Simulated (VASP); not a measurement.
# In (P6_3/mmc) in VASP: single point with r2SCAN

Aim: the single point of In with r2SCAN.

All numbers are computed with VASP 6.6.1; they aren't measurements. Logs are shortened: lines on timing, memory, paths and dates and some standing lists are left out, and cuts for length are marked.

## 1. The cell of the first run

The structure is hexagonal, space group P6_3/mmc (No. 194). Conventional cell: a = 4.173 Å, b = 4.173 Å, c = 10.890 Å, α = 90.00°, β = 90.00°, γ = 120.00°. In (site symmetry -6m2) has 6 In at 4.17 Å within 5.5 Å.

This isn't the form of In at room conditions, which is tetragonal.

## 2. Single point, r2SCAN

POSCAR

```
In
1.0
    2.0866580000      3.6141940000      0.0000000000
   -2.0866580000      3.6141940000      0.0000000000
    0.0000000000      0.0000000000     10.8900160000
In
2
Direct
    0.3333300000      0.3333400000      0.2500000000
    0.6666600000      0.6666700000      0.7500000000
```

INCAR.step1

```
  PREC = Accurate
  ENCUT = 520
  ISMEAR = -1
  SIGMA = 0.1
  LREAL = False
  LASPH = True
  NELM = 80
  NBANDS = 20
  GGA = PE
  ALGO = Normal
  EDIFF = 1E-4
  LWAVE = True
  LCHARG = False
```

INCAR.step2

```
  PREC = Accurate
  ENCUT = 520
  EDIFF = 1E-6
  ISMEAR = -1
  SIGMA = 0.1
  LREAL = False
  LASPH = True
  NELM = 80
  ALGO = Normal
  ISIF = 2
  LWAVE = False
  LCHARG = False
  METAGGA = R2SCAN
  LMIXTAU = True
  NBANDS = 20
  ISTART = 1
```

KPOINTS

```
regular mesh
0
Gamma
  9 9 3
```

Potentials or basis: VASP PAW PBE potentials, release 64 (In_d).

On the command line:

```
> cat potpaw_PBE.64/In_d/POTCAR > POTCAR
> cp INCAR.step1 INCAR
> mpirun -np 1 vasp_std > vasp.out
> cp INCAR.step2 INCAR
> mpirun -np 1 vasp_std > vasp.out
```

OUTCAR:

```text
PREC = Accurate
   ENCUT = 520
   EDIFF = 1E-6
   ISMEAR = -1
   LREAL = False
   LASPH = True
   NELM = 80
   ISIF = 2
   METAGGA = R2SCAN
   ISTART = 1

 ion  position               nearest neighbor table
   1  0.333  0.333  0.250-
   2  0.667  0.667  0.750-

  LATTYP: Found a hexagonal cell.
 ALAT       =     4.1733128182
 C/A-ratio  =     2.6094415814

  Lattice vectors:

 A1 = (   2.0866580000,  -3.6141940000,   0.0000000000)
 A2 = (   2.0866580000,   3.6141940000,   0.0000000000)
 A3 = (   0.0000000000,   0.0000000000,  10.8900160000)

Analysis of symmetry for initial positions (statically):
=====================================================================
 Subroutine PRICEL returns:
 Original cell was already a primitive cell.

 Routine SETGRP: Setting up the symmetry group for a
 hexagonal supercell.

 Subroutine GETGRP returns: Found  8 space group operations
 (whereof  2 operations were pure point group operations)
 out of a pool of 24 trial point group operations.

The static configuration has the point symmetry C_2 .
 The point group associated with its full space group is D_2h.

Analysis of symmetry for dynamics (positions and initial velocities):
=====================================================================
 Subroutine PRICEL returns:
 Original cell was already a primitive cell.

 Routine SETGRP: Setting up the symmetry group for a
 hexagonal supercell.

 Subroutine GETGRP returns: Found  8 space group operations
 (whereof  2 operations were pure point group operations)
 out of a pool of 24 trial point group operations.

The dynamic configuration has the point symmetry C_2 .
 The point group associated with its full space group is D_2h.

 Subroutine INISYM returns: Found  8 space group operations
 (whereof  2 operations are pure point group operations),
 and found     1 'primitive' translations

----------------------------------------------------------------------------------------

                                     Primitive cell

  volume of cell :     164.2560

  direct lattice vectors                    reciprocal lattice vectors
     2.086658000  3.614194000  0.000000000     0.239617609  0.138343431  0.000000000
    -2.086658000  3.614194000  0.000000000    -0.239617609  0.138343431  0.000000000
     0.000000000  0.000000000 10.890016000     0.000000000  0.000000000  0.091827230

  length of vectors
     4.173312818  4.173312818 10.890016000     0.276686652  0.276686652  0.091827230

  position of ions in fractional coordinates (direct lattice)
     0.333330000  0.333340000  0.250000000
     0.666660000  0.666670000  0.750000000

  ion indices of the primitive-cell ions
   primitive index   ion index
                 1           1
                 2           2

----------------------------------------------------------------------------------------

 KPOINTS: regular mesh

Automatic generation of k-mesh.
 Grid dimensions read from file:
 generate k-points for:    9    9    3

 Generating k-lattice:

  Cartesian coordinates                     Fractional coordinates (reciprocal lattice)
     0.026624179  0.015371492  0.000000000     0.111111111  0.000000000  0.000000000
    -0.026624179  0.015371492  0.000000000     0.000000000  0.111111111  0.000000000
     0.000000000  0.000000000  0.030609077     0.000000000  0.000000000  0.333333333

  Length of vectors
     0.030742961  0.030742961  0.030609077

  Shift w.r.t. Gamma in fractional coordinates (k-lattice)
     0.000000000  0.000000000  0.000000000

 Subroutine IBZKPT returns following result:
 ===========================================

 Found     50 irreducible k-points:

 Following reciprocal coordinates:
            Coordinates               Weight
  0.000000  0.000000  0.000000      1.000000
  0.111111  0.000000  0.000000      4.000000
  0.111111  0.111111  0.000000      2.000000
  0.222222  0.000000  0.000000      4.000000
  0.222222  0.222222  0.000000      2.000000
  0.333333  0.000000  0.000000      4.000000
[... 16 lines left out ...]
  0.333333 -0.444444  0.000000      4.000000
 -0.222222  0.333333  0.000000      4.000000
 [... further k-points ...]
   k-points           NKPTS =     50   k-points in BZ     NKDIM =     50   number of bands    NBANDS=     20
   number of dos      NEDOS =    301   number of ions     NIONS =      2
   total plane-waves  NPLWV =  86016
   dimension x,y,z NGX =    32 NGY =   32 NGZ =   84
   dimension x,y,z NGXF=    64 NGYF=   64 NGZF=  168
   ions per type =               2
   NGX,Y,Z   is equivalent  to a cutoff of  12.75, 12.75, 12.82 a.u.
   NGXF,Y,Z  is equivalent  to a cutoff of  25.49, 25.49, 25.65 a.u.
 SYSTEM =  unknown system
   PREC   = accura    normal or accurate (medium, high low for compatibility)
   ISTART =      1    job   : 0-new  1-cont  2-samecut
   ICHARG =      0    charge: 1-file 2-atom 10-const
   ISPIN  =      1    spin polarized calculation?
   LNONCOLLINEAR =      F non collinear calculations
   LSORBIT =      F    spin-orbit coupling
   LASPH  =      T    aspherical Exc in radial PAW
   ENCUT  =  520.0 eV  38.22 Ry    6.18 a.u.   7.76  7.76 20.25*2*pi/ulx,y,z
   NELM   =     80;   NELMIN=  2; NELMDL=  0     # of ELM steps
   EDIFF  = 0.1E-05   stopping-criterion for ELM
   LREAL  =      F    real-space projection
   EDIFFG = 0.1E-04   stopping-criterion for IOM
   NSW    =      0    number of steps for IOM
   IBRION =     -1    ionic relax: 0-MD 1-quasi-New 2-CG
   NFREE  =      0    steps in history (QN), initial steepest desc. (CG)
   ISIF   =      2    stress and relaxation
   ISYM   =      2    0-nonsym 1-usesym 2-fastsym
   POTIM  = 0.5000    time-step for ionic-motion
   TEBEG  =    0.0;   TEEND  =   0.0 temperature during run
   PSTRESS=    0.0 pullay stress
   NELECT =      26.0000    total number of electrons
   NUPDOWN=      -1.0000    fix difference up-down
   EMIN   =  10.00;   EMAX   =-10.00  energy-range for DOS
   EFERMI =   0.00;   METHOD = LEGACY
   ISMEAR =    -1;   SIGMA  =   0.10  broadening in eV -4-tet -1-fermi 0-gaus
   EFERMI_NEDOS =   21; number of points for ismear=-14 and -15
   IALGO  =     38    algorithm
   IMIX   =      4    mixing-type and parameters
     AMIX     =   0.40;   BMIX     =  1.00
     AMIX_MAG =   1.60;   BMIX_MAG =  1.00
  volume/ion in A,a.u.               =      82.13       554.23
  Fermi-wavevector in a.u.,A,eV,Ry     =   0.885575  1.673495 10.670284  0.784244
  Thomas-Fermi vector in A             =   2.006627
   LORBIT       =      0    0 simple, 1 ext, 2 COOP (PROOUT), +10 PAW based schemes
   METAGGA = R2SCAN    functional components
   LHFCALC =     F    Hartree Fock is set to
   AEXX    =    0.0000 exact exchange contribution
   IVDW    =     0    specifies the selected vdW correction
   LEPSILON=     F    determine dielectric tensor
   LRPA    =     F    only Hartree local field effects (RPA)
 non-spin polarized calculation
  energy-cutoff  :      520.00
  volume of cell :      164.26
 maximum number of plane-waves:      4463
   NGX = 15   NGY = 15   NGZ = 41

 number of electron      25.9999988 magnetization

 Free energy of the ion-electron system (eV)
  ---------------------------------------------------
  ext. energy  EPLUGINS =         0.00000000
  ---------------------------------------------------
  free energy    TOTEN  =       -42.71561533 eV

  energy without entropy =      -42.63512685  energy(sigma->0) =      -42.67537109

 E-fermi :   0.1967     XC(G=0):  -5.9718

 val. band max:        0.1732487931   @ k =   0.2222   0.1111   0.3333
 cond. band min:       0.2814039745   @ k =  -0.3333   0.3333   0.0000
 fundamental gap:      0.1081551814
 Fermi energy:         0.1967401591

 k-point     1 :       0.0000    0.0000    0.0000
  band No.  band energies     occupation
      1     -15.3859      2.00000
      2     -15.3850      2.00000
      3     -15.3286      2.00000
      4     -15.3286      2.00000
      5     -15.3284      2.00000
      6     -15.3284      2.00000
[... 12 lines left out ...]
     19       5.2507      0.00000
     20       7.7796      0.00000

 k-point     2 :       0.1111    0.0000    0.0000
  band No.  band energies     occupation
      1     -15.3830      2.00000
      2     -15.3822      2.00000
      3     -15.3308      2.00000
      4     -15.3307      2.00000
      5     -15.3292      2.00000
      6     -15.3290      2.00000
[... 12 lines left out ...]
     19       4.9914      0.00000
     20       7.7500      0.00000

 k-point     3 :       0.1111    0.1111    0.0000
  band No.  band energies     occupation
      1     -15.3830      2.00000
      2     -15.3822      2.00000
      3     -15.3309      2.00000
      4     -15.3307      2.00000
      5     -15.3292      2.00000
      6     -15.3290      2.00000
[... 12 lines left out ...]
     19       4.9914      0.00000
     20       7.7500      0.00000

 k-point     4 :       0.2222    0.0000    0.0000
  band No.  band energies     occupation
      1     -15.3763      2.00000
      2     -15.3756      2.00000
      3     -15.3365      2.00000
      4     -15.3363      2.00000
      5     -15.3306      2.00000
      6     -15.3303      2.00000
[... 12 lines left out ...]
     19       4.4442      0.00000
     20       7.1615      0.00000

 k-point     5 :       0.2222    0.2222    0.0000
  band No.  band energies     occupation
      1     -15.3763      2.00000
      2     -15.3756      2.00000
      3     -15.3365      2.00000
      4     -15.3363      2.00000
      5     -15.3306      2.00000
      6     -15.3303      2.00000
[... 12 lines left out ...]
     19       4.4442      0.00000
     20       7.1615      0.00000
[... 353 lines left out ...]
      6     -15.3351      2.00000
[... 12 lines left out ...]
     19       5.2763      0.00000
     20       5.8875      0.00000

 k-point    22 :      -0.4444    0.2222    0.0000
  band No.  band energies     occupation
      1     -15.3607      2.00000
      2     -15.3605      2.00000
      3     -15.3448      2.00000
      4     -15.3445      2.00000
      5     -15.3378      2.00000
      6     -15.3375      2.00000
[... 12 lines left out ...]
     19       5.0784      0.00000
     20       6.1601      0.00000

 k-point    23 :       0.3333   -0.4444    0.0000
  band No.  band energies     occupation
      1     -15.3607      2.00000
      2     -15.3605      2.00000
      3     -15.3448      2.00000
      4     -15.3445      2.00000
      5     -15.3378      2.00000
      6     -15.3375      2.00000
[... 12 lines left out ...]
     19       5.0784      0.00000
     20       6.1601      0.00000

 k-point    24 :      -0.2222    0.3333    0.0000
  band No.  band energies     occupation
      1     -15.3607      2.00000
      2     -15.3605      2.00000
      3     -15.3448      2.00000
      4     -15.3445      2.00000
      5     -15.3378      2.00000
      6     -15.3375      2.00000
[... 12 lines left out ...]
     19       5.0784      0.00000
     20       6.1601      0.00000

 [... further k-points ...]

------------------------ aborting loop because EDIFF is reached ----------------------------------------

  FORCE on cell =-STRESS in cart. coord.  units (eV):
  Direction    XX          YY          ZZ          XY          YZ          ZX
  --------------------------------------------------------------------------------------
  -------------------------------------------------------------------------------------
  Total       -3.5691721     -3.5693358     -0.9073362      0.0000000      0.0000000      0.0000000
  in kB      -34.8142319    -34.8158290     -8.8502916      0.0000000      0.0000000      0.0000000
  external PRESSURE =     -26.1601175 kB  Pullay stress =       0.0000000 kB

 VOLUME and BASIS-vectors are now :
 -----------------------------------------------------------------------------
  energy-cutoff  :      520.00
  volume of cell :      164.26
      direct lattice vectors                 reciprocal lattice vectors
     2.086658000  3.614194000  0.000000000     0.239617609  0.138343431  0.000000000
    -2.086658000  3.614194000  0.000000000    -0.239617609  0.138343431  0.000000000
     0.000000000  0.000000000 10.890016000     0.000000000  0.000000000  0.091827230

 POSITION                                       TOTAL-FORCE (eV/Angst)
 -----------------------------------------------------------------------------------
     -0.00002      2.40947      2.72250         0.000000      0.000001      0.000000
     -0.00002      4.81891      8.16751         0.000000     -0.000001      0.000000
 -----------------------------------------------------------------------------------
    total drift:                                0.000000      0.000000     -0.000000

  FREE ENERGIE OF THE ION-ELECTRON SYSTEM (eV)
  ---------------------------------------------------
  free  energy   TOTEN  =       -42.7156153338 eV

  energy  without entropy=      -42.6351268498  energy(sigma->0) =      -42.67537109
```

Run time: 16 min. Hardware: 1 thread of Oxide Virtual Turin-like, shared host; peak memory 0.35 GiB.

Results:

- Free energy: -42.7156 eV
- Pressure: -2.6 GPa
- Band gap on the k mesh: zero (bands 13 and 14 overlap by 1.19 eV)

Caveat: the PAW data sets were made with another functional, which shifts forces and pressure a little; spin-orbit coupling is left out, which moves the levels of the heavy elements.

The gap in the log of VASP goes by the Fermi energy; the results here count the filled bands.